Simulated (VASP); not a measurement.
# GaP (C2/m) in VASP: a series of runs

GaP is run at these levels: PBE; tasks: single point.

Everything below comes from runs of VASP 6.6.1. Logs are shortened: lines on timing, memory, paths and dates and some standing lists are left out, and cuts for length are marked.

### Step 1. The cell of the first run

The structure is monoclinic, space group C2/m (No. 12). The conventional cell has a = 4.924 Å, b = 4.734 Å, c = 9.481 Å, α = 90.00°, β = 101.74°, γ = 90.00°. Within 3.1 Å of Ga (site symmetry m) lie 6 P at 2.37 to 2.68 Å and 2 Ga at 2.66 to 2.74 Å. Ga (site symmetry m) has 6 P at 2.37 to 2.71 Å and 2 Ga at 2.74 to 3.01 Å within 3.1 Å. Within 2.9 Å of P (site symmetry m) lie 2 P at 2.22 to 2.80 Å and 6 Ga at 2.38 to 2.71 Å. P (site symmetry m) has 6 Ga at 2.37 to 2.50 Å and 1 P at 2.80 Å within 3.1 Å.

### Step 2. Single point, PBE

The input, INCAR:

```
SYSTEM = GaP
PREC = Accurate
ENCUT = 520
EDIFF = 1E-6
ISMEAR = -1
SIGMA = 0.1
LREAL = .False.
LASPH = .True.
NELM = 100
ALGO = Normal
ISIF = 2
LWAVE = .False.
LCHARG = .True.
GGA = PE
LELF = .True.
LVHAR = .True.
NBANDS = 46
```

The input, KPOINTS:

```
Automatic mesh
0
Gamma
  10 10 4
  0 0 0
```

The input, POSCAR:

```
GaP
1.0
    2.4619919673     -2.3670782684      0.0216864667
    2.4619919673      2.3670782684      0.0216864667
   -2.0107248373      0.0000000000      9.2655195577
Ga P
4 4
Direct
    0.0484365887      0.0484365887      0.3668441909
    0.9515634113      0.9515634113      0.6331558091
    0.2533096901      0.2533096901      0.1191731471
    0.7466903099      0.7466903099      0.8808268529
    0.5559849781      0.5559849781      0.3925652852
    0.4440150219      0.4440150219      0.6074347148
    0.7531348498      0.7531348498      0.1352981848
    0.2468651502      0.2468651502      0.8647018152
```

Potentials or basis: VASP PAW PBE potentials, release 64 (Ga_d, P).

Launch:

```bash
cat potpaw_PBE.64/Ga_d/POTCAR potpaw_PBE.64/P/POTCAR > POTCAR
mpirun -np 1 vasp_std > vasp.out
```

OUTCAR:

```text
SYSTEM = GaP
   PREC = Accurate
   ENCUT = 520
   EDIFF = 1E-6
   ISMEAR = -1
   LREAL = .False.
   LASPH = .True.
   NELM = 100
   ISIF = 2
   GGA = PE

 ion  position               nearest neighbor table
   1  0.048  0.048  0.367-   7 2.37   5 2.38   5 2.38   5 2.46   5 2.49   2 2.66   6 2.68   3 2.74

   2  0.952  0.952  0.633-   8 2.37   6 2.38   6 2.38   6 2.46   6 2.49   1 2.66   5 2.68   4 2.74

   3  0.253  0.253  0.119-   7 2.37   7 2.37   8 2.41   7 2.43   7 2.50   5 2.71   1 2.74
   4  0.747  0.747  0.881-   8 2.37   8 2.37   7 2.41   8 2.43   8 2.50   6 2.71   2 2.74
   5  0.556  0.556  0.393-   6 2.22   1 2.38   1 2.38   1 2.46   1 2.49   2 2.68   3 2.71   7 2.80

   6  0.444  0.444  0.607-   5 2.22   2 2.38   2 2.38   2 2.46   2 2.49   1 2.68   4 2.71   8 2.80

   7  0.753  0.753  0.135-   3 2.37   3 2.37   1 2.37   4 2.41   3 2.43   3 2.50   5 2.80
   8  0.247  0.247  0.865-   4 2.37   4 2.37   2 2.37   3 2.41   4 2.43   4 2.50   6 2.80

  LATTYP: Found a base centered monoclinic cell.
 ALAT       =     4.9241749562
 B/A-ratio  =     0.9614111153
 C/A-ratio  =     1.9254362367
 COS(beta)  =    -0.2034592358

  Lattice vectors:

 A1 = (   2.4619919673,  -2.3670782684,   0.0216864667)
 A2 = (   2.4619919673,   2.3670782684,   0.0216864667)
 A3 = (  -2.0107248373,   0.0000000000,   9.2655195577)

Analysis of symmetry for initial positions (statically):
=====================================================================
 Subroutine PRICEL returns:
 Original cell was already a primitive cell.

 Routine SETGRP: Setting up the symmetry group for a
 base centered monoclinic supercell.

 Subroutine GETGRP returns: Found  4 space group operations
 (whereof  4 operations were pure point group operations)
 out of a pool of  4 trial point group operations.

The static configuration has the point symmetry C_2h.

Analysis of symmetry for dynamics (positions and initial velocities):
=====================================================================
 Subroutine PRICEL returns:
 Original cell was already a primitive cell.

 Routine SETGRP: Setting up the symmetry group for a
 base centered monoclinic supercell.

 Subroutine GETGRP returns: Found  4 space group operations
 (whereof  4 operations were pure point group operations)
 out of a pool of  4 trial point group operations.

The dynamic configuration has the point symmetry C_2h.

 Subroutine INISYM returns: Found  4 space group operations
 (whereof  4 operations are pure point group operations),
 and found     1 'primitive' translations

----------------------------------------------------------------------------------------

                                     Primitive cell

  volume of cell :     108.2003

  direct lattice vectors                    reciprocal lattice vectors
     2.461991967 -2.367078268  0.021686467     0.202700113 -0.211230869  0.043988267
     2.461991967  2.367078268  0.021686467     0.202700113  0.211230869  0.043988267
    -2.010724837  0.000000000  9.265519558    -0.000948862  0.000000000  0.107721115

  length of vectors
     3.415396650  3.415396650  9.481184897     0.296041861  0.296041861  0.107725294

  position of ions in fractional coordinates (direct lattice)
     0.048436589  0.048436589  0.366844191
     0.951563411  0.951563411  0.633155809
     0.253309690  0.253309690  0.119173147
     0.746690310  0.746690310  0.880826853
     0.555984978  0.555984978  0.392565285
     0.444015022  0.444015022  0.607434715
     0.753134850  0.753134850  0.135298185
     0.246865150  0.246865150  0.864701815

  ion indices of the primitive-cell ions
   primitive index   ion index
                 1           1
                 2           2
                 3           3
                 4           4
                 5           5
                 6           6
                 7           7
                 8           8

----------------------------------------------------------------------------------------

 KPOINTS: Automatic mesh

Automatic generation of k-mesh.
 Grid dimensions read from file:
 generate k-points for:   10   10    4

 Generating k-lattice:

  Cartesian coordinates                     Fractional coordinates (reciprocal lattice)
     0.020270011 -0.021123087  0.004398827     0.100000000  0.000000000  0.000000000
     0.020270011  0.021123087  0.004398827     0.000000000  0.100000000  0.000000000
    -0.000237215  0.000000000  0.026930279     0.000000000  0.000000000  0.250000000

  Length of vectors
     0.029604186  0.029604186  0.026931324

  Shift w.r.t. Gamma in fractional coordinates (k-lattice)
     0.000000000  0.000000000  0.000000000

 Subroutine IBZKPT returns following result:
 ===========================================

 Found    117 irreducible k-points:

 Following reciprocal coordinates:
            Coordinates               Weight
  0.000000  0.000000  0.000000      1.000000
  0.100000 -0.000000  0.000000      4.000000
  0.200000 -0.000000  0.000000      4.000000
  0.300000 -0.000000  0.000000      4.000000
  0.400000  0.000000  0.000000      4.000000
  0.500000 -0.000000  0.000000      2.000000
[... 16 lines left out ...]
  0.300000  0.300000  0.000000      2.000000
  0.400000  0.300000  0.000000      4.000000
 [... further k-points ...]
   k-points           NKPTS =    117   k-points in BZ     NKDIM =    117   number of bands    NBANDS=     46
   number of dos      NEDOS =    301   number of ions     NIONS =      8
   total plane-waves  NPLWV =  56448
   dimension x,y,z NGX =    28 NGY =   28 NGZ =   72
   dimension x,y,z NGXF=    56 NGYF=   56 NGZF=  144
   ions per type =               4   4
   NGX,Y,Z   is equivalent  to a cutoff of  13.63, 13.63, 12.62 a.u.
   NGXF,Y,Z  is equivalent  to a cutoff of  27.26, 27.26, 25.25 a.u.
 SYSTEM =  GaP
   PREC   = accura    normal or accurate (medium, high low for compatibility)
   ISTART =      0    job   : 0-new  1-cont  2-samecut
   ICHARG =      2    charge: 1-file 2-atom 10-const
   ISPIN  =      1    spin polarized calculation?
   LNONCOLLINEAR =      F non collinear calculations
   LSORBIT =      F    spin-orbit coupling
   LASPH  =      T    aspherical Exc in radial PAW
   ENCUT  =  520.0 eV  38.22 Ry    6.18 a.u.   6.35  6.35 17.63*2*pi/ulx,y,z
   NELM   =    100;   NELMIN=  2; NELMDL= -5     # of ELM steps
   EDIFF  = 0.1E-05   stopping-criterion for ELM
   LREAL  =      F    real-space projection
   EDIFFG = 0.1E-04   stopping-criterion for IOM
   NSW    =      0    number of steps for IOM
   IBRION =     -1    ionic relax: 0-MD 1-quasi-New 2-CG
   NFREE  =      0    steps in history (QN), initial steepest desc. (CG)
   ISIF   =      2    stress and relaxation
   ISYM   =      2    0-nonsym 1-usesym 2-fastsym
   POTIM  = 0.5000    time-step for ionic-motion
   TEBEG  =    0.0;   TEEND  =   0.0 temperature during run
   PSTRESS=    0.0 pullay stress
   NELECT =      72.0000    total number of electrons
   NUPDOWN=      -1.0000    fix difference up-down
   EMIN   =  10.00;   EMAX   =-10.00  energy-range for DOS
   EFERMI =   0.00;   METHOD = LEGACY
   ISMEAR =    -1;   SIGMA  =   0.10  broadening in eV -4-tet -1-fermi 0-gaus
   EFERMI_NEDOS =   21; number of points for ismear=-14 and -15
   IALGO  =     38    algorithm
   IMIX   =      4    mixing-type and parameters
     AMIX     =   0.40;   BMIX     =  1.00
     AMIX_MAG =   1.60;   BMIX_MAG =  1.00
  volume/ion in A,a.u.               =      13.53        91.27
  Fermi-wavevector in a.u.,A,eV,Ry     =   1.429254  2.700899 27.793547  2.042768
  Thomas-Fermi vector in A             =   2.549228
   LORBIT       =      0    0 simple, 1 ext, 2 COOP (PROOUT), +10 PAW based schemes
   GGA     = PE    functional components
   LHFCALC =     F    Hartree Fock is set to
   AEXX    =    0.0000 exact exchange contribution
   IVDW    =     0    specifies the selected vdW correction
   LEPSILON=     F    determine dielectric tensor
   LRPA    =     F    only Hartree local field effects (RPA)
 non-spin polarized calculation
  energy-cutoff  :      520.00
  volume of cell :      108.20
 maximum number of plane-waves:      2938
 NGX is ok and might be reduce to    28
   NGX = 13   NGY = 13   NGZ = 35

 number of electron      71.9999997 magnetization

 Free energy of the ion-electron system (eV)
  ---------------------------------------------------
  ext. energy  EPLUGINS =         0.00000000
  ---------------------------------------------------
  free energy    TOTEN  =       -31.11610580 eV

  energy without entropy =      -31.06510847  energy(sigma->0) =      -31.09060714

 E-fermi :   9.9178     XC(G=0): -12.1715

 val. band max:        9.9094129085   @ k =   0.4000   0.2000   0.0000
 cond. band min:       9.9524135923   @ k =   0.5000   0.5000   0.0000
 fundamental gap:      0.0430006839
 Fermi energy:         9.9177792010

 k-point     1 :       0.0000    0.0000    0.0000
  band No.  band energies     occupation
      1      -6.1964      2.00000
      2      -5.8438      2.00000
      3      -5.7407      2.00000
      4      -5.6757      2.00000
      5      -5.5607      2.00000
      6      -5.5472      2.00000
[... 38 lines left out ...]
     45      15.2202      0.00000
     46      15.4416      0.00000

 k-point     2 :       0.1000   -0.0000    0.0000
  band No.  band energies     occupation
      1      -6.0960      2.00000
      2      -5.8266      2.00000
      3      -5.7206      2.00000
      4      -5.6509      2.00000
      5      -5.5658      2.00000
      6      -5.5386      2.00000
[... 38 lines left out ...]
     45      15.0846      0.00000
     46      15.9074      0.00000

 k-point     3 :       0.2000   -0.0000    0.0000
  band No.  band energies     occupation
      1      -5.8687      2.00000
      2      -5.7825      2.00000
      3      -5.6600      2.00000
      4      -5.5902      2.00000
      5      -5.5745      2.00000
      6      -5.5295      2.00000
[... 38 lines left out ...]
     45      15.3007      0.00000
     46      15.7328      0.00000

 k-point     4 :       0.3000   -0.0000    0.0000
  band No.  band energies     occupation
      1      -5.7556      2.00000
      2      -5.7300      2.00000
      3      -5.6134      2.00000
      4      -5.5891      2.00000
      5      -5.5506      2.00000
      6      -5.5435      2.00000
[... 920 lines left out ...]
     45      14.8470      0.00000
     46      15.5694      0.00000

 k-point    23 :       0.3000    0.3000    0.0000
  band No.  band energies     occupation
      1      -5.8749      2.00000
      2      -5.7708      2.00000
      3      -5.7070      2.00000
      4      -5.6743      2.00000
      5      -5.6243      2.00000
      6      -5.5389      2.00000
[... 38 lines left out ...]
     45      16.1978      0.00000
     46      16.6519      0.00000

 k-point    24 :       0.4000    0.3000    0.0000
  band No.  band energies     occupation
      1      -5.9125      2.00000
      2      -5.7867      2.00000
      3      -5.7337      2.00000
      4      -5.7092      2.00000
      5      -5.6361      2.00000
      6      -5.5527      2.00000
[... 38 lines left out ...]
     45      16.5645      0.00000
     46      17.0120      0.00000

 [... further k-points ...]
[... 5 lines left out ...]
  --------------------------------------------------------------------------------------
  -------------------------------------------------------------------------------------
  Total       20.7361873     20.7391996     20.6778540      0.0000000      0.0000000      0.0211916
  in kB      307.0514026    307.0960070    306.1876314      0.0000000      0.0000000      0.3137954
  external PRESSURE =     306.7783470 kB  Pullay stress =       0.0000000 kB

 VOLUME and BASIS-vectors are now :
 -----------------------------------------------------------------------------
  energy-cutoff  :      520.00
  volume of cell :      108.20
      direct lattice vectors                 reciprocal lattice vectors
     2.461991967 -2.367078268  0.021686467     0.202700113 -0.211230869  0.043988267
     2.461991967  2.367078268  0.021686467     0.202700113  0.211230869  0.043988267
    -2.010724837  0.000000000  9.265519558    -0.000948862  0.000000000  0.107721115

 POSITION                                       TOTAL-FORCE (eV/Angst)
 -----------------------------------------------------------------------------------
     -0.49912      0.00000      3.40110        -0.001711      0.000000     -0.003062
      3.41238      0.00000      5.90779         0.001711      0.000000      0.003062
      1.00767      0.00000      1.11519        -0.000646      0.000000     -0.002391
      1.90559      0.00000      8.19370         0.000646      0.000000      0.002391
      1.94832      0.00000      3.66144        -0.014403      0.000000      0.031750
      0.96494      0.00000      5.64746         0.014403      0.000000     -0.031750
      3.43638      0.00000      1.28627         0.000211      0.000000      0.003857
     -0.52312      0.00000      8.02262        -0.000211      0.000000     -0.003857
 -----------------------------------------------------------------------------------
    total drift:                               -0.000000      0.000000      0.000000

  FREE ENERGIE OF THE ION-ELECTRON SYSTEM (eV)
  ---------------------------------------------------
  free  energy   TOTEN  =       -31.1161058039 eV

  energy  without entropy=      -31.0651084703  energy(sigma->0) =      -31.09060714
```

It took 7.6 min on 1 thread of AMD EPYC 9R45 (Zen 5), shared host; peak memory 0.49 GiB.

Results:

```
Free energy            : -31.1161 eV
Pressure               : 30.7 GPa
Largest force          : 0.035 eV/Å
Band gap on the k mesh : zero (band 36 reaches 11.67 eV, above the bottom of band 37 at 6.98 eV)
```

Forces on the atoms (eV/Å):
```
Ga  -0.002  0.000 -0.003
Ga   0.002  0.000  0.003
Ga  -0.001  0.000 -0.002
Ga   0.001  0.000  0.002
P   -0.014  0.000  0.032
P    0.014  0.000 -0.032
P    0.000  0.000  0.004
P    0.000  0.000 -0.004
```

Levels at points of the mesh, in eV from the Fermi level:
```tsv
k point	band 34	band 35	band 36	band 37	band 38	band 39
(0.00, 0.00, 0.00)	-2.19	-1.89	-0.76	-0.14	1.37	1.56
(0.50, 0.00, 0.00)	-0.74	-0.43	0.74	1.07	1.45	2.11
(0.50, 0.50, 0.00)	-4.95	-3.48	-3.46	-2.38	0.03	0.10
(0.00, 0.00, 0.50)	-1.92	-1.90	-0.60	0.07	1.24	2.43
(0.50, 0.00, 0.50)	-0.78	-0.40	0.51	1.19	1.37	1.83
(0.50, 0.50, 0.50)	-4.45	-3.71	-3.43	-2.94	-0.29	0.15
```

(Part 1 of 2 ends here.)
